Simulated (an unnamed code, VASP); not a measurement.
## TaOs: VASP beside the unnamed code

Contents of INCAR:

```
SYSTEM = TaOs
ALGO     = Fast           ! electronic algorithm
EDIFF    = 1E-7           ! SCF threshold, eV
ENCUT    = 520            ! plane-wave cutoff, eV
GGA      = PE             ! functional
ISIF     = 2              ! what is computed and relaxed
ISMEAR   = 0              ! smearing method
LASPH    = .TRUE.         ! aspherical terms in the spheres
LCHARG   = .TRUE.         ! write CHGCAR
LELF     = .TRUE.         ! ELF
LREAL    = .FALSE.        ! projectors in reciprocal space
LVHAR    = .TRUE.       
LWAVE    = .FALSE.        ! write WAVECAR
NBANDS   = 48             ! bands
NELM     = 100            ! most SCF steps
PREC     = Accurate       ! precision mode
SIGMA    = 0.1            ! smearing width, eV
```

File KPOINTS:

```
k-points
0
G
  6 4 2
  0 0 0
```

The input POSCAR:

```
TaOs
1.0
    2.8388060111      0.0000000000      0.0000000000
   -0.5721935220      5.1805059447      0.0000000000
   -0.8812209094     -0.5806127125      8.8447558497
Ta Os
4 4
Direct
    0.6160715649      0.5454818380      0.5181564951
    0.5551153948      0.5242460878      0.9836512769
    0.1549376445      0.0425342972      0.4811534859
    0.0768786566      0.0287096187      0.0171025385
    0.9399450642      0.3551370850      0.2539702967
    0.8530820468      0.2439266101      0.7426143970
    0.5273648007      0.8008390761      0.2507468553
    0.2766048274      0.7924587203      0.7526046548
```

Input for the unnamed code:

```yaml
crystal:
  lattice:
    - [2.8388060111, 0.0, 0.0]
    - [-0.572193522, 5.1805059447, 0.0]
    - [-0.8812209094, -0.5806127125, 8.8447558497]
  atoms:
    - { symbol: Ta, position: [0.6160715649, 0.545481838, 0.5181564951] }
    - { symbol: Ta, position: [0.5551153948, 0.5242460878, 0.9836512769] }
    - { symbol: Ta, position: [0.1549376445, 0.0425342972, 0.4811534859] }
    - { symbol: Ta, position: [0.0768786566, 0.0287096187, 0.0171025385] }
    - { symbol: Os, position: [0.9399450642, 0.355137085, 0.2539702967] }
    - { symbol: Os, position: [0.8530820468, 0.2439266101, 0.742614397] }
    - { symbol: Os, position: [0.5273648007, 0.8008390761, 0.2507468553] }
    - { symbol: Os, position: [0.2766048274, 0.7924587203, 0.7526046548] }
basis:
  ecutwfc: 420
kpoints:
  mp_grid: { grid: [6, 4, 2] }
hamiltonian:
  xc: pbe
scf:
  occupations: { method: gaussian, width: 0.1 }
  lower_state_search: "off"
output:
  forces: true
  stress: true
  eigenvalues: true
```

Change from the starting cell: the structure that the rattled cell fell into.

Alike in both runs: task single point; functional PBE; k mesh 6 × 4 × 2; occupations gaussian, width 0.1 eV; no spin polarisation.

|  | VASP | unnamed code |
| --- | --- | --- |
| version | VASP 6.6.1 | unnamed code |
| potentials or method | VASP PAW PBE potentials, release 64 (Ta_pv, Os), cutoff 520 eV | scalar-relativistic, plane waves, PAW |
| valence electrons in the cell | 76 | 116 |

The unnamed code gave:

* gap on the k mesh at the Fermi level (eV): none
* pressure (GPa): 1.1
* traceless stress, the component that is largest in VASP (GPa): -3.79
* rms of the force components (eV/Å): 0.209

**Question.** What did VASP give for the same quantities?

**Answer.** gap on the k mesh at the Fermi level (eV): none; pressure (GPa): 1.2; traceless stress, the component that is largest in VASP (GPa): -3.77; rms of the force components (eV/Å): 0.208.

Atom by atom the forces differ by 0.004 eV/Å (rms over components). A gap of «none» marks a metal or a gap that the smearing closes. VASP's potentials hold 76 valence electrons a cell and the unnamed code's 116, so a difference there can come from the potentials and not from the codes.

The k mesh is coarse, so the values compare programs but aren't converged. Spin-orbit coupling is off throughout.

Cost of the runs:

|  | VASP | unnamed code |
| --- | --- | --- |
| wall time | not given | 18 s |
| run on | 1 core | 1 thread |
| processor | virtual AMD Turin | Intel Xeon at 2.7 GHz |
| launch command | `mpirun -np 1 vasp_std > vasp.out` | `dft run input.yaml --threads 1 --pin off --max-ram 2560MiB --backend cpu --events-out ev --progress --plain --runs-dir out` |

Each run was timed once on a host shared with other jobs, which can slow it. A run may also have computed things that aren't shown. The unnamed code was a development build.
